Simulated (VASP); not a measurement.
Write the native input for VASP 6.6.1 that does the following.

- Task: single point
- Functional: PBE
- Potentials or basis: VASP PAW PBE potentials, release 64 (Be, Zn, Te)
- Cutoff: 600 eV
- k mesh: 4 × 4 × 4
- Occupations: gaussian, width 0.1 eV
- Spin: no spin polarisation
- Dipole correction: no
- Further INCAR settings: ALGO = Normal; EDIFF = 1e-06; NBANDS = 31

The structure of Be3ZnTe4 lies in POSCAR:

```
Be3ZnTe4
1.0
   -2.7949161100      2.7949161100      5.5898322100
    2.7949161100     -2.7949161100      5.5898322100
    2.7949161100      2.7949161100     -5.5898322100
Be Zn Te
3 1 4
Direct
    0.7500000000      0.2500000000      0.5000000000
    0.2500000000      0.7500000000      0.5000000000
    0.0000000000      0.0000000000      0.0000000000
    0.5000000000      0.5000000000      0.0000000000
    0.5000000000      0.0000000000      0.5000000000
    0.0000000000      0.5000000000      0.5000000000
    0.2500000000      0.2500000000      0.0000000000
    0.7500000000      0.7500000000      0.0000000000
```

These files were run (other wordings do the same):

INCAR

```
PREC     = Accurate       # precision mode
ENCUT    = 600            # plane-wave cutoff, eV
EDIFF    = 1E-6           # SCF threshold, eV
ISMEAR   = 0              # smearing method
SIGMA    = 0.1            # smearing width, eV
LREAL    = F              # projectors in reciprocal space
LASPH    = T              # aspherical terms in the spheres
NELM     = 120            # most SCF steps
ALGO     = Normal         # electronic algorithm
ISIF     = 2              # what is computed and relaxed
LWAVE    = F              # write WAVECAR
LCHARG   = F              # write CHGCAR
GGA      = PE             # functional
NBANDS   = 31             # bands
GGA_COMPAT= F
```

KPOINTS

```
regular mesh
0
Gamma
  4 4 4
```

Potentials or basis: VASP PAW PBE potentials, release 64 (Be, Zn, Te).

Run with:

```console
$ cat potpaw_PBE.64/Be/POTCAR potpaw_PBE.64/Zn/POTCAR potpaw_PBE.64/Te/POTCAR > POTCAR
$ mpirun -np 1 vasp_std > vasp.out
```

Results of the run:

The pressure is -3.2 GPa and the largest force is 0.720 eV/Å. The band gap on the k mesh is zero (bands 21 and 22 overlap by 1.49 eV).

Caveat: the cell stands under tension; spin-orbit coupling is left out, which moves the levels of the heavy elements.

Wall time 3.6 min on 1 thread of Intel Xeon 8259CL (shared host), peak memory 0.46 GiB.
